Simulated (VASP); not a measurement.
# KTaO3 (Pm-3m) in VASP: notebook

The runs below take KTaO3 through dielectric tensor, vibrations by perturbation theory, with PBE.

Everything below comes from runs of VASP 6.6.1. Logs are shortened: lines on timing, memory, paths and dates and some standing lists are left out, and cuts for length are marked.

### 1 The cell of the first run

It takes space group Pm-3m (No. 221, cubic). Conventional cell: a = 3.988 Å, b = 3.988 Å, c = 3.988 Å, α = 90.00°, β = 90.00°, γ = 90.00°. Ta (site symmetry m-3m) has 6 O at 1.99 Å within 2.6 Å. Within 3.7 Å of K (site symmetry m-3m) lie 12 O at 2.82 Å and 8 Ta at 3.45 Å. Within 2.6 Å of O (site symmetry 4/mmm) lie 2 Ta at 1.99 Å.

### 2 Dielectric tensor, PBE

Input file INCAR:

```
SYSTEM = KTaO3
PREC = Accurate
ENCUT = 520
EDIFF = 1E-8
ISMEAR = 0
SIGMA = 0.01
LREAL = .FALSE.
LASPH = .TRUE.
NELM = 100
ALGO = Normal
ISIF = 2
LWAVE = .FALSE.
LCHARG = .FALSE.
GGA = PE
LEPSILON = .TRUE.
```

Input file KPOINTS:

```
regular mesh
0
G
  6 6 6
  0 0 0
```

Input file POSCAR:

```
KTaO3
1.0
    3.9883000000      0.0000000000      0.0000000000
    0.0000000000      3.9883000000      0.0000000000
    0.0000000000      0.0000000000      3.9883000000
Ta K O
1 1 3
Direct
    0.0000000000      0.0000000000      0.0000000000
    0.5000000000      0.5000000000      0.5000000000
    0.0000000000      0.0000000000      0.5000000000
    0.0000000000      0.5000000000      0.0000000000
    0.5000000000      0.0000000000      0.0000000000
```

Potentials or basis: VASP PAW PBE potentials, release 64 (Ta_pv, K_sv, O).

On the command line:

```sh
cat potpaw_PBE.64/Ta_pv/POTCAR potpaw_PBE.64/K_sv/POTCAR potpaw_PBE.64/O/POTCAR > POTCAR
mpirun -np 1 vasp_std > vasp.out
```

OUTCAR:

```text
SYSTEM = KTaO3
   PREC = Accurate
   ENCUT = 520
   EDIFF = 1E-8
   ISMEAR = 0
   LREAL = .FALSE.
   LASPH = .TRUE.
   NELM = 100
   ISIF = 2
   GGA = PE
   LEPSILON = .TRUE.

 ion  position               nearest neighbor table
   1  0.000  0.000  0.000-   3 1.99   4 1.99   5 1.99   3 1.99   4 1.99   5 1.99   2 3.45   2 3.45
                             2 3.45   2 3.45   2 3.45   2 3.45   2 3.45   2 3.45
   2  0.500  0.500  0.500-   3 2.82   4 2.82   5 2.82   4 2.82   5 2.82   3 2.82   5 2.82   5 2.82
                             3 2.82   4 2.82   4 2.82   3 2.82   1 3.45   1 3.45   1 3.45   1 3.45
   3  0.000  0.000  0.500-   1 1.99   1 1.99   2 2.82   2 2.82   2 2.82   2 2.82
   4  0.000  0.500  0.000-   1 1.99   1 1.99   2 2.82   2 2.82   2 2.82   2 2.82
   5  0.500  0.000  0.000-   1 1.99   1 1.99   2 2.82   2 2.82   2 2.82   2 2.82

  LATTYP: Found a simple cubic cell.
 ALAT       =     3.9883000000

  Lattice vectors:

 A1 = (   3.9883000000,   0.0000000000,   0.0000000000)
 A2 = (   0.0000000000,   3.9883000000,   0.0000000000)
 A3 = (   0.0000000000,   0.0000000000,   3.9883000000)

Analysis of symmetry for initial positions (statically):
=====================================================================
 Subroutine PRICEL returns:
 Original cell was already a primitive cell.

 Routine SETGRP: Setting up the symmetry group for a
 simple cubic supercell.

 Subroutine GETGRP returns: Found 48 space group operations
 (whereof 48 operations were pure point group operations)
 out of a pool of 48 trial point group operations.

The static configuration has the point symmetry O_h .

Analysis of symmetry for dynamics (positions and initial velocities):
=====================================================================
 Subroutine PRICEL returns:
 Original cell was already a primitive cell.

 Routine SETGRP: Setting up the symmetry group for a
 simple cubic supercell.

 Subroutine GETGRP returns: Found 48 space group operations
 (whereof 48 operations were pure point group operations)
 out of a pool of 48 trial point group operations.

The dynamic configuration has the point symmetry O_h .

 Subroutine INISYM returns: Found 48 space group operations
 (whereof 48 operations are pure point group operations),
 and found     1 'primitive' translations

----------------------------------------------------------------------------------------

[... 688 lines left out ...]
    total drift:                                0.000000     -0.000000      0.000000

  FREE ENERGIE OF THE ION-ELECTRON SYSTEM (eV)
  ---------------------------------------------------
  free  energy   TOTEN  =       -41.0290429016 eV

  energy  without entropy=      -41.0290429016  energy(sigma->0) =      -41.02904290

 HEAD OF MICROSCOPIC STATIC DIELECTRIC TENSOR (INDEPENDENT PARTICLE, excluding Hartree and local field effects)
 ------------------------------------------------------
           5.586586    -0.000000     0.000000
          -0.000000     5.586586     0.000000
          -0.000000    -0.000000     5.586586
 ------------------------------------------------------

 Free energy of the ion-electron system (eV)
  ---------------------------------------------------
  ---------------------------------------------------
  free energy    TOTEN  =        -0.83280991 eV

  energy without entropy =       -0.83280991

------------------------ aborting loop because EDIFF is reached ----------------------------------------

--------------------------------------- Ionic step        2  -------------------------------------------

------------------------ aborting loop because EDIFF is reached ----------------------------------------

--------------------------------------- Ionic step        3  -------------------------------------------

 Free energy of the ion-electron system (eV)
  ---------------------------------------------------
  ---------------------------------------------------
  free energy    TOTEN  =        -0.83281015 eV

  energy without entropy =       -0.83281015

------------------------ aborting loop because EDIFF is reached ----------------------------------------

 PIEZOELECTRIC TENSOR FIELD DIRECTION 3  (e Angst)
 -----------------------------------------------------------------------------
     0.00439  0.00000 -0.00000           ( -0.00003  0.00000 -0.00000)
     0.00000  0.00439  0.00000           (  0.00000 -0.00003  0.00000)
     0.00000 -0.00000 -0.00864           ( -0.00000  0.00000  0.00000)

 PIEZOELECTRIC TENSOR FIELD DIRECTION 3  (C/m^2)
 -----------------------------------------------------------------------------
     0.00111  0.00000 -0.00000
     0.00000  0.00111  0.00000
     0.00000 -0.00000 -0.00218

 MACROSCOPIC STATIC DIELECTRIC TENSOR (including local field effects in DFT)
 ------------------------------------------------------
           5.472209    -0.000000     0.000000
           0.000000     5.472209     0.000000
          -0.000000    -0.000000     5.472209
 ------------------------------------------------------

 PIEZOELECTRIC TENSOR (including local field effects)  for field in x, y, z        (e  Angst)
          XX          YY          ZZ          XY          YZ          ZX
  --------------------------------------------------------------------------------
  x     0.00000     0.00000     0.00000     0.00000     0.00000     0.00000
  y     0.00000     0.00000     0.00000     0.00000     0.00000     0.00000
  z     0.00000     0.00000     0.00000     0.00000     0.00000     0.00000

 PIEZOELECTRIC TENSOR (including local field effects)  for field in x, y, z        (C/m^2)
          XX          YY          ZZ          XY          YZ          ZX
  --------------------------------------------------------------------------------
  x     0.00000     0.00000     0.00000     0.00000     0.00000     0.00000
  y     0.00000     0.00000     0.00000     0.00000     0.00000     0.00000
  z     0.00000     0.00000     0.00000     0.00000     0.00000     0.00000

 BORN EFFECTIVE CHARGES (including local field effects) (in |e|, cummulative output)
 ---------------------------------------------------------------------------------
 ion    1
    1     8.81281     0.00000     0.00000
    2     0.00000     8.81281     0.00000
    3    -0.00000     0.00000     8.81281
 ion    2
    1     1.15704     0.00000    -0.00000
    2     0.00000     1.15704     0.00000
    3     0.00000     0.00000     1.15704
 ion    3
    1    -1.67882     0.00000     0.00000
    2     0.00000    -1.67882    -0.00000
    3     0.00000    -0.00000    -6.61223
 ion    4
    1    -1.67882    -0.00000    -0.00000
    2    -0.00000    -6.61223     0.00000
    3    -0.00000    -0.00000    -1.67882
 ion    5
    1    -6.61223     0.00000    -0.00000
    2     0.00000    -1.67882     0.00000
    3    -0.00000     0.00000    -1.67882
```

stdout:

```text
POSCAR found type information on POSCAR TaK O
 POSCAR found :  3 types and       5 ions
 scaLAPACK will be used
 LDA part: xc-table for (Slater+PW92), standard interpolation
 POSCAR, INCAR and KPOINTS ok, starting setup
 FFT: planning ... GRIDC
 FFT: planning ... GRID_SOFT
 FFT: planning ... GRID
 WAVECAR not read
 entering main loop
 Linear response reoptimize wavefunctions to high precision
 Linear response G [H, r] |phi>, progress :
  Direction:   1
 Linear response G [H, r] |phi>, progress :
  Direction:   2
 Linear response G [H, r] |phi>, progress :
  Direction:   3
 Linear response to external field (no local field effect), progress :
  Direction:   1
 dielectric tensor                  component  1 :     3.278    -0.585    -0.286
 Linear response to external field (no local field effect), progress :
  Direction:   2
 dielectric tensor                  component  2 :    -0.585     5.749    -0.619
 Linear response to external field (no local field effect), progress :
  Direction:   3
 dielectric tensor                  component  3 :    -0.286    -0.618     7.733
 Linear response to external field, progress :
  Direction:   1
 dielectric tensor                  component  1 :     5.472    -0.476    -0.515
 Linear response to external field, progress :
  Direction:   2
 dielectric tensor                  component  2 :    -0.476     5.472    -0.515
 Linear response to external field, progress :
  Direction:   3
 dielectric tensor                  component  3 :    -0.346    -0.644     5.472
 Born effective charges drift removed
```

It took 7.7 min on 1 thread of Intel Xeon Platinum 8488C (Sapphire Rapids), shared host; peak memory 0.31 GiB.

What came out:

```yaml
Band_gap_on_the_k_mesh: 2.17 eV (least direct gap 2.80 eV)
Electronic_dielectric_tensor_diagonal: 5.47
Born_charges_mean_of_the_diagonal: Ta +8.81; K +1.16; O -3.32 e
```

Levels at points of the mesh, in eV from the valence-band top:
```tsv
k point	band 17	band 18	band 19	band 20	band 21	band 22
(0.00, 0.00, 0.00)	-0.62	-0.62	-0.62	2.17	2.17	2.17
(0.50, 0.00, 0.00)	-1.51	-0.85	-0.85	2.33	5.02	5.02
(0.50, 0.50, 0.00)	-1.43	-1.43	-0.04	5.06	5.06	6.34
(0.50, 0.50, 0.50)	0.00	0.00	0.00	6.47	6.47	6.47
```

Electronic dielectric tensor:
```
5.47 0.00 0.00
0.00 5.47 0.00
0.00 0.00 5.47
```

Born effective charge tensors (e):
atom 1, Ta
```
8.81 0.00 0.00
0.00 8.81 0.00
0.00 0.00 8.81
```
atom 2, K
```
1.16 0.00 0.00
0.00 1.16 0.00
0.00 0.00 1.16
```
atom 3, O
```
-1.68  0.00  0.00
 0.00 -1.68  0.00
 0.00  0.00 -6.61
```
atom 4, O
```
-1.68  0.00  0.00
 0.00 -6.61  0.00
 0.00  0.00 -1.68
```
atom 5, O
```
-6.61  0.00  0.00
 0.00 -1.68  0.00
 0.00  0.00 -1.68
```

Caveat: spin-orbit coupling is left out, which moves the levels of the heavy elements.

### 3 Vibrations by perturbation theory, PBE

Input file INCAR:

```
PREC     = Accurate       # precision mode
ENCUT    = 520            # plane-wave cutoff, eV
EDIFF    = 1E-8           # SCF threshold, eV
ISMEAR   = 0              # smearing method
SIGMA    = 0.01           # smearing width, eV
LREAL    = False          # projectors in reciprocal space
LASPH    = True           # aspherical terms in the spheres
NELM     = 80             # most SCF steps
ALGO     = Normal         # electronic algorithm
ISIF     = 2              # what is computed and relaxed
LWAVE    = False          # write WAVECAR
LCHARG   = True           # write CHGCAR
GGA      = PE             # functional
IBRION   = 8              # ionic algorithm
NSW      = 1              # ionic steps
LEPSILON = True           # dielectric tensor by DFPT
```

Input file KPOINTS:

```
Automatic mesh
0
Gamma
  6 6 6
```

POSCAR is that of step 2.

Potentials or basis: VASP PAW PBE potentials, release 64 (Ta_pv, K_sv, O).

On the command line:

```sh
cat potpaw_PBE.64/Ta_pv/POTCAR potpaw_PBE.64/K_sv/POTCAR potpaw_PBE.64/O/POTCAR > POTCAR
mpirun -np 1 vasp_std > vasp.out
```

OUTCAR:

```text
PREC = Accurate
   ENCUT = 520
   EDIFF = 1E-8
   ISMEAR = 0
   LREAL = False
   LASPH = True
   NELM = 80
   ISIF = 2
   GGA = PE
   IBRION = 8
   NSW = 1
   LEPSILON = True

 ion  position               nearest neighbor table
   1  0.000  0.000  0.000-   3 1.99   4 1.99   5 1.99   3 1.99   4 1.99   5 1.99   2 3.45   2 3.45
                             2 3.45   2 3.45   2 3.45   2 3.45   2 3.45   2 3.45
   2  0.500  0.500  0.500-   3 2.82   4 2.82   5 2.82   4 2.82   5 2.82   3 2.82   5 2.82   5 2.82
                             3 2.82   4 2.82   4 2.82   3 2.82   1 3.45   1 3.45   1 3.45   1 3.45
   3  0.000  0.000  0.500-   1 1.99   1 1.99   2 2.82   2 2.82   2 2.82   2 2.82
   4  0.000  0.500  0.000-   1 1.99   1 1.99   2 2.82   2 2.82   2 2.82   2 2.82
   5  0.500  0.000  0.000-   1 1.99   1 1.99   2 2.82   2 2.82   2 2.82   2 2.82

  LATTYP: Found a simple cubic cell.
 ALAT       =     3.9883000000

  Lattice vectors:

 A1 = (   3.9883000000,   0.0000000000,   0.0000000000)
 A2 = (   0.0000000000,   3.9883000000,   0.0000000000)
 A3 = (   0.0000000000,   0.0000000000,   3.9883000000)

Analysis of symmetry for initial positions (statically):
=====================================================================
 Subroutine PRICEL returns:
 Original cell was already a primitive cell.

 Routine SETGRP: Setting up the symmetry group for a
 simple cubic supercell.
[... 842 lines left out ...]
  2Y     0.000000    2.385533    0.000000    0.000000   -4.264067    0.000000   -0.000000    0.602115    0.000000    0.000000    0.674303   -0.000000    0.000000    0.602115   -0.000000
  2Z    -0.000000   -0.000000    2.385533    0.000000    0.000000   -4.264067   -0.000000   -0.000000    0.674303   -0.000000   -0.000000    0.602115   -0.000000   -0.000000    0.602115
  3X    -0.542879    0.000000    0.000000    0.598442    0.000000    0.000000   -4.621691    0.000000    0.000000   -0.779485    0.000000    0.000000    5.345613    0.000000    0.000000
  3Y     0.000000   -0.542879    0.000000    0.000000    0.598442    0.000000    0.000000   -4.621691    0.000000    0.000000    5.345613    0.000000    0.000000   -0.779485    0.000000
  3Z     0.000000    0.000000    1.385699    0.000000   -0.000000    0.673398    0.000000    0.000000  -12.745849    0.000000    0.000000    5.343376    0.000000    0.000000    5.343376
  4X    -0.542879    0.000000    0.000000    0.598442    0.000000    0.000000   -0.779485    0.000000    0.000000   -4.621691    0.000000    0.000000    5.345613    0.000000    0.000000
  4Y     0.000000    1.385699   -0.000000   -0.000000    0.673398    0.000000    0.000000    5.343376    0.000000    0.000000  -12.745849   -0.000000    0.000000    5.343376   -0.000000
  4Z     0.000000    0.000000   -0.542879    0.000000    0.000000    0.598442    0.000000    0.000000    5.345613    0.000000    0.000000   -4.621691    0.000000    0.000000   -0.779485
  5X     1.385699    0.000000    0.000000    0.673398    0.000000   -0.000000    5.343376    0.000000   -0.000000    5.343376    0.000000   -0.000000  -12.745849   -0.000000   -0.000000
  5Y     0.000000   -0.542879    0.000000    0.000000    0.598442    0.000000    0.000000   -0.779485    0.000000    0.000000    5.345613    0.000000    0.000000   -4.621691    0.000000
  5Z     0.000000    0.000000   -0.542879    0.000000    0.000000    0.598442    0.000000    0.000000    5.345613    0.000000    0.000000   -0.779485    0.000000    0.000000   -4.621691

 Eigenvectors and eigenvalues of the dynamical matrix
 ----------------------------------------------------

   1 f  =   16.344911 THz   102.698104 2PiTHz  545.207540 cm-1    67.597089 meV
             X         Y         Z           dx          dy          dz
      0.000000  0.000000  0.000000     0.010341    0.025069   -0.000000
      1.994150  1.994150  1.994150     0.001576    0.003821    0.000000
      0.000000  0.000000  1.994150     0.142965    0.346564    0.000000
      0.000000  1.994150  0.000000     0.142965   -0.783401   -0.000000
      1.994150  0.000000  0.000000    -0.323169    0.346564   -0.000000
[... 105 lines left out ...]
  15 f/i=    0.003026 THz     0.019015 2PiTHz    0.100949 cm-1     0.012516 meV
             X         Y         Z           dx          dy          dz
      0.000000  0.000000  0.000000    -0.018059    0.002701   -0.821845
      1.994150  1.994150  1.994150    -0.008378    0.001253   -0.381281
      0.000000  0.000000  1.994150    -0.005363    0.000802   -0.244089
      0.000000  1.994150  0.000000    -0.005363    0.000802   -0.244052
      1.994150  0.000000  0.000000    -0.005364    0.000802   -0.244052

--------------------------------------------------------------------------------------------------------

 MACROSCOPIC STATIC DIELECTRIC TENSOR IONIC CONTRIBUTION
 ------------------------------------------------------
         200.605543     0.000000    -0.000000
           0.000000   200.605543     0.000000
          -0.000000     0.000000   200.605543
 ------------------------------------------------------

 ELASTIC MODULI CONTR FROM IONIC RELAXATION (kBar)
 Direction    XX          YY          ZZ          XY          YZ          ZX
 --------------------------------------------------------------------------------
 XX           0.0000      0.0000      0.0000      0.0000      0.0000      0.0000
 YY           0.0000      0.0000      0.0000      0.0000      0.0000      0.0000
 ZZ           0.0000      0.0000      0.0000      0.0000      0.0000      0.0000
 XY           0.0000      0.0000      0.0000      0.0000      0.0000      0.0000
 YZ           0.0000      0.0000      0.0000      0.0000      0.0000      0.0000
 ZX           0.0000      0.0000      0.0000      0.0000      0.0000      0.0000
 --------------------------------------------------------------------------------

 PIEZOELECTRIC TENSOR IONIC CONTR  for field in x, y, z        (C/m^2)
          XX          YY          ZZ          XY          YZ          ZX
  --------------------------------------------------------------------------------
  x     0.00000     0.00000     0.00000     0.00000     0.00000     0.00000
  y     0.00000     0.00000     0.00000     0.00000     0.00000     0.00000
  z     0.00000     0.00000     0.00000     0.00000     0.00000     0.00000
```

OSZICAR:

```text
N       E                     dE             d eps       ncg     rms          rms(c)
DAV:   1     0.335429066760E+03    0.33543E+03   -0.21520E+04   920   0.166E+03
DAV:   2    -0.301411196570E+02   -0.36557E+03   -0.35921E+03  1134   0.456E+02
[... 353 lines left out ...]
RMM:  23    -0.379980381982E+00    0.21044E-08   -0.21036E-07  2466   0.408E-04    0.173E-06
RMM:  24    -0.379980381929E+00    0.52739E-10   -0.53698E-07  2289   0.407E-04    0.154E-06
RMM:  25    -0.379980380678E+00    0.12509E-08   -0.29197E-07  2254   0.406E-04    0.207E-06
RMM:  26    -0.379980381893E+00   -0.12153E-08   -0.17534E-07  2236   0.406E-04    0.215E-06
RMM:  27    -0.379980381499E+00    0.39413E-09   -0.27848E-07  2199   0.405E-04    0.176E-06
RMM:  28    -0.379980381819E+00   -0.31982E-09   -0.36078E-07  2171   0.406E-04    0.181E-06
 Linear response finished
```

stdout:

```text
POSCAR found type information on POSCAR TaK O
 POSCAR found :  3 types and       5 ions
 scaLAPACK will be used
 LDA part: xc-table for (Slater+PW92), standard interpolation
 POSCAR, INCAR and KPOINTS ok, starting setup
 FFT: planning ... GRIDC
 FFT: planning ... GRID_SOFT
 FFT: planning ... GRID
 WAVECAR not read
 entering main loop
[... 32 lines left out ...]
 force on displaced ion       2 direction 1 :  -4.264   0.000  -0.000
 Born effective charge ion    2 direction 1 :   1.152   0.000   0.000
 Linear response progress:
 first order change of Fermi-energy  -0.95476E-02
 force on displaced ion       3 direction 1 :  -4.622   0.000   0.000
 Born effective charge ion    3 direction 1 :  -1.684   0.000   0.000
 Linear response progress:
 first order change of Fermi-energy   0.98178E-03
 force on displaced ion       3 direction 3 :  -0.000   0.000 -12.746
 Born effective charge ion    3 direction 3 :   0.000   0.000  -6.617
 Born effective charges drift removed
 Linear response finished
```

It took 15 min on 1 thread of Intel Xeon Platinum 8488C (Sapphire Rapids), shared host; peak memory 0.43 GiB.

Results:

| Property | Result |
| --- | --- |
| Electronic dielectric tensor (diagonal) | 5.47 |
| Born charges (mean of the diagonal) | Ta +8.81; K +1.16; O -3.32 e |
| Highest phonon frequency at Γ, LO-TO splitting left out | 545 cm⁻¹ |

Phonon frequencies in cm⁻¹ (negative: imaginary):
| q point | frequencies |
| --- | --- |
| (0.000, 0.000, 0.000) | 0 0 0 90 90 90 192 192 192 256 256 256 545 545 545 |

Electronic dielectric tensor:
```
5.47 0.00 0.00
0.00 5.47 0.00
0.00 0.00 5.47
```

Born effective charge tensors (e):
atom 1, Ta
```
8.81 0.00 0.00
0.00 8.81 0.00
0.00 0.00 8.81
```
atom 2, K
```
1.16 0.00 0.00
0.00 1.16 0.00
0.00 0.00 1.16
```
atom 3, O
```
-1.68  0.00  0.00
 0.00 -1.68  0.00
 0.00  0.00 -6.61
```
atom 4, O
```
-1.68  0.00  0.00
 0.00 -6.61  0.00
 0.00  0.00 -1.68
```
atom 5, O
```
-6.61  0.00  0.00
 0.00 -1.68  0.00
 0.00  0.00 -1.68
```

Caveat: the cell stands under pressure or tension, which shifts response properties; spin-orbit coupling is left out, which moves the levels of the heavy elements.
